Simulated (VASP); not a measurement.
# SiC (flat sheet) in VASP: further runs, part 2 of 2

VASP 6.6.1.

### Step 3. Single point, PBEsol

Input file INCAR:

```
PREC = Accurate
ENCUT = 520
EDIFF = 1E-6
ISMEAR = 0
SIGMA = 0.02
LREAL = False
LASPH = True
NELM = 120
ALGO = Normal
ISIF = 2
LWAVE = False
LCHARG = False
LDIPOL = True
IDIPOL = 3
DIPOL = 0.5 0.5 0.500
GGA = PS
NBANDS = 11
GGA_COMPAT = False
NELMDL = -8
```

Input file KPOINTS:

```
Automatic mesh
0
Gamma
  12 12 1
```

Input file POSCAR:

```
SiC
1.0
    3.0445990000      0.0000000000      0.0000000000
   -1.5222990000      2.6367000000      0.0000000000
    0.0000000000      0.0000000000     18.0000000000
Si C
1 1
Direct
    0.3333333300      0.6666666700      0.5000000000
    0.6666666700      0.3333333300      0.5000000000
```

Potentials or basis: VASP PAW PBE potentials, release 64 (Si, C).

The run is started by

```bash
$ cat potpaw_PBE.64/Si/POTCAR potpaw_PBE.64/C/POTCAR > POTCAR
$ mpirun -np 1 vasp_std > vasp.out
```

OUTCAR:

```text
PREC = Accurate
   ENCUT = 520
   EDIFF = 1E-6
   ISMEAR = 0
   LREAL = False
   LASPH = True
   NELM = 120
   ISIF = 2
   GGA = PS
   NELMDL = -8

 ion  position               nearest neighbor table
   1  0.333  0.667  0.500-   2 1.76   2 1.76   2 1.76
   2  0.667  0.333  0.500-   1 1.76   1 1.76   1 1.76

  LATTYP: Found a hexagonal cell.
 ALAT       =     3.0445990000
 C/A-ratio  =     5.9121086225

  Lattice vectors:

 A1 = (   3.0445990000,   0.0000000000,   0.0000000000)
 A2 = (  -1.5222990000,   2.6367000000,   0.0000000000)
 A3 = (   0.0000000000,   0.0000000000,  18.0000000000)

Analysis of symmetry for initial positions (statically):
=====================================================================
 Subroutine PRICEL returns:
 Original cell was already a primitive cell.

 Routine SETGRP: Setting up the symmetry group for a
 hexagonal supercell.

 Subroutine GETGRP returns: Found 12 space group operations
 (whereof 12 operations were pure point group operations)
 out of a pool of 24 trial point group operations.

The static configuration has the point symmetry D_3h.

Analysis of symmetry for dynamics (positions and initial velocities):
=====================================================================
 Subroutine PRICEL returns:
 Original cell was already a primitive cell.

 Routine SETGRP: Setting up the symmetry group for a
 hexagonal supercell.

 Subroutine GETGRP returns: Found 12 space group operations
 (whereof 12 operations were pure point group operations)
 out of a pool of 24 trial point group operations.

The dynamic configuration has the point symmetry D_3h.

 Subroutine INISYM returns: Found 12 space group operations
 (whereof 12 operations are pure point group operations),
 and found     1 'primitive' translations

----------------------------------------------------------------------------------------

                                     Primitive cell

  volume of cell :     144.4985

  direct lattice vectors                    reciprocal lattice vectors
[... 118 lines left out ...]
   NGX = 11   NGY = 11   NGZ = 67

 number of electron       7.9999999 magnetization

 dipolmoment           0.000000      0.000000      0.000000 electrons x Angstroem

 Free energy of the ion-electron system (eV)
  ---------------------------------------------------
  ext. energy  EPLUGINS =         0.00000000
  ---------------------------------------------------
  free energy    TOTEN  =       -14.67397340 eV

  energy without entropy =      -14.67397340  energy(sigma->0) =      -14.67397340

 E-fermi :  -3.0733     XC(G=0):  -2.4278

 val. band max:       -3.2180599984   @ k =   0.3333   0.3333   0.0000
 cond. band min:      -0.6182915417   @ k =   0.5000  -0.0000   0.0000
 fundamental gap:      2.5997684567
 Fermi energy:        -3.0732625790

 k-point     1 :       0.0000    0.0000    0.0000
  band No.  band energies     occupation
      1     -17.0703      2.00000
      2      -7.1474      2.00000
      3      -4.4468      2.00000
      4      -4.4468      2.00000
      5      -0.0244      0.00000
      6       1.6569      0.00000
      7       1.9747      0.00000
      8       3.0711      0.00000
      9       3.3006      0.00000
     10       4.6221      0.00000
     11       4.6221      0.00000
[... 239 lines left out ...]
 k-point    19 :       0.3333    0.3333    0.0000
  band No.  band energies     occupation
      1     -13.3302      2.00000
      2     -10.4365      2.00000
      3      -9.0310      2.00000
      4      -3.2181      2.00000
      5      -0.5237      0.00000
      6       3.6690      0.00000
      7       4.3006      0.00000
      8       5.7724      0.00000
      9       7.6145      0.00000
     10       8.5903      0.00000
     11       8.6379      0.00000

------------------------ aborting loop because EDIFF is reached ----------------------------------------

 vacuum level on the upper side and lower side of the slab       (xc-potential included)        -0.112        -0.112

  FORCE on cell =-STRESS in cart. coord.  units (eV):
  Direction    XX          YY          ZZ          XY          YZ          ZX
  --------------------------------------------------------------------------------------
  -------------------------------------------------------------------------------------
  Total        1.7680268      1.7680267     -0.0059314      0.0000003      0.0000000     -0.0000000
  in kB       19.6036123     19.6036111     -0.0657660      0.0000037      0.0000000     -0.0000000
  external PRESSURE =      13.0471525 kB  Pullay stress =       0.0000000 kB

 VOLUME and BASIS-vectors are now :
 -----------------------------------------------------------------------------
  energy-cutoff  :      520.00
  volume of cell :      144.50
      direct lattice vectors                 reciprocal lattice vectors
     3.044599000  0.000000000  0.000000000     0.328450479  0.189630916  0.000000000
    -1.522299000  2.636700000  0.000000000     0.000000000  0.379261956  0.000000000
     0.000000000  0.000000000 18.000000000     0.000000000  0.000000000  0.055555556

 POSITION                                       TOTAL-FORCE (eV/Angst)
 -----------------------------------------------------------------------------------
      0.00000      1.75780      9.00000         0.000000      0.000000      0.000000
      1.52230      0.87890      9.00000        -0.000000     -0.000000      0.000000
 -----------------------------------------------------------------------------------
    total drift:                                0.000008      0.000005      0.000000

  FREE ENERGIE OF THE ION-ELECTRON SYSTEM (eV)
  ---------------------------------------------------
  free  energy   TOTEN  =       -14.6739733987 eV

  energy  without entropy=      -14.6739733987  energy(sigma->0) =      -14.67397340

 vacuum level on the upper side and lower side of the slab         1.793         1.793
```

stdout:

```text
POSCAR found type information on POSCAR SiC
 POSCAR found :  2 types and       2 ions
 scaLAPACK will be used
 -----------------------------------------------------------------------------
|                                                                             |
|                                                                             |
|     You enforced a specific xc type in the INCAR file but a different       |
|     I HOPE YOU KNOW WHAT YOU ARE DOING!                                     |
|                                                                             |
 -----------------------------------------------------------------------------

 LDA part: xc-table for (Slater+PW92), standard interpolation
 POSCAR, INCAR and KPOINTS ok, starting setup
 FFT: planning ... GRIDC
 FFT: planning ... GRID_SOFT
 FFT: planning ... GRID
 WAVECAR not read
 entering main loop
```

Run time: 3.1 min. Hardware: 1 thread of Intel Xeon 8259CL, shared host; peak memory 0.27 GiB.

What came out:

- Free energy: -14.6740 eV
- Band gap on the k mesh: 2.60 eV, indirect (least direct gap 2.69 eV)

Caveat: the PAW data sets were made with another functional, which shifts forces and pressure a little.

### Step 4. Single point, PBEsol

This run uses another cell than the first one, of 98.10 Å³/atom, 1.358 times its volume.

Input file INCAR:

```
SYSTEM = SiC
  PREC = Accurate
  ENCUT = 520
  EDIFF = 1E-6
  ISMEAR = 0
  SIGMA = 0.02
  LREAL = .FALSE.
  LASPH = .TRUE.
  NELM = 120
  ALGO = Normal
  ISIF = 2
  LWAVE = .FALSE.
  LCHARG = .FALSE.
  LDIPOL = .TRUE.
  IDIPOL = 3
  DIPOL = 0.5 0.5 0.378
  GGA = PS
  NBANDS = 11
  GGA_COMPAT = .FALSE.
  NELMDL = -8
```

Input file KPOINTS:

```
Automatic mesh
0
G
  12 12 1
  0 0 0
```

Input file POSCAR:

```
SiC
1.0
    3.0853434784     -0.0000002925      0.0000000000
   -1.5426714859      2.6719859780      0.0000000000
    0.0000000000      0.0000000000     23.8000000000
Si C
1 1
Direct
    0.3333333333      0.6666666667      0.3781512605
    0.6666666667      0.3333333333      0.3781512605
```

The run is started by

```bash
$ cat potpaw_PBE.64/Si/POTCAR potpaw_PBE.64/C/POTCAR > POTCAR
$ mpirun -np 1 vasp_std > vasp.out
```

It took 4.1 min on 1 thread of Intel Xeon 8259CL, shared host; peak memory 0.3 GiB.

It converged, with:

| Quantity | Value |
| --- | --- |
| Free energy | -14.6982 eV |
| Band gap on the k mesh | 2.52 eV, indirect (least direct gap 2.56 eV) |

Levels at points of the mesh, in eV from the valence-band top:
```tsv
k point	band 1	band 2	band 3	band 4	band 5	band 6	band 7	band 8
(0.00, 0.00, 0.00)	-13.70	-3.82	-1.29	-1.29	3.14	4.85	5.12	5.70
(0.50, 0.00, 0.00)	-10.69	-7.91	-2.83	-0.71	2.52	3.85	8.06	9.27
```

Caveat: the PAW data sets were made with another functional, which shifts forces and pressure a little.

### Step 5. Single point, PBEsol

This run uses another cell than the first one, of 98.10 Å³/atom, 1.358 times its volume.

Input file INCAR:

```
PREC = Accurate
ENCUT = 520
EDIFF = 1E-6
ISMEAR = 0
SIGMA = 0.02
LREAL = False
LASPH = True
NELM = 120
ALGO = Normal
ISIF = 2
LWAVE = False
LCHARG = True
LDIPOL = True
IDIPOL = 3
DIPOL = 0.5 0.5 0.378
GGA = PS
LELF = True
LVHAR = True
LVACPOTAV = True
NBANDS = 11
GGA_COMPAT = False
NELMDL = -8
```

Input file KPOINTS:

```
Automatic mesh
0
Gamma
  12 12 1
```

POSCAR is that of step 4.

The run is started by

```bash
$ cat potpaw_PBE.64/Si/POTCAR potpaw_PBE.64/C/POTCAR > POTCAR
$ mpirun -np 1 vasp_std > vasp.out
```

Run time: 4.4 min. Hardware: 1 thread of Intel Xeon 8259CL, shared host; peak memory 0.31 GiB.

It converged, with:

* Free energy: -14.6982 eV
* Band gap on the k mesh: 2.52 eV, indirect (least direct gap 2.56 eV)

Levels at points of the mesh, in eV from the valence-band top:
| k point | band 1 | band 2 | band 3 | band 4 | band 5 | band 6 | band 7 | band 8 | band 9 |
| --- | --- | --- | --- | --- | --- | --- | --- | --- | --- |
| (0.00, 0.00, 0.00) | -13.70 | -3.82 | -1.29 | -1.29 | 3.14 | 4.85 | 5.12 | 5.70 | 5.75 |
| (0.50, 0.00, 0.00) | -10.69 | -7.91 | -2.83 | -0.71 | 2.52 | 3.85 | 8.06 | 9.27 | 9.56 |

Caveat: the PAW data sets were made with another functional, which shifts forces and pressure a little.

### Step 6. Overview

```tsv
cell	k mesh	smearing	gap on the mesh (eV)
a = 3.045, b = 3.045, c = 18.000 Å, angles 90.0, 90.0, 120.0°, 2 atoms	6 × 6 × 1	gaussian 0.1 eV	2.60
a = 3.045, b = 3.045, c = 18.000 Å, angles 90.0, 90.0, 120.0°, 2 atoms	12 × 12 × 1	gaussian 0.02 eV	2.60
a = 3.085, b = 3.085, c = 23.800 Å, angles 90.0, 90.0, 120.0°, 2 atoms	12 × 12 × 1	gaussian 0.02 eV	2.52
```

Alike in all rows: task single point; level PBEsol; potentials or basis VASP PAW PBE potentials, release 64 (Si, C); no spin polarisation; cutoff (eV) 520.

Caveats: the PAW data sets were made with another functional, which shifts forces and pressure a little.

Absolute energies hang on the potentials; compare differences alone.
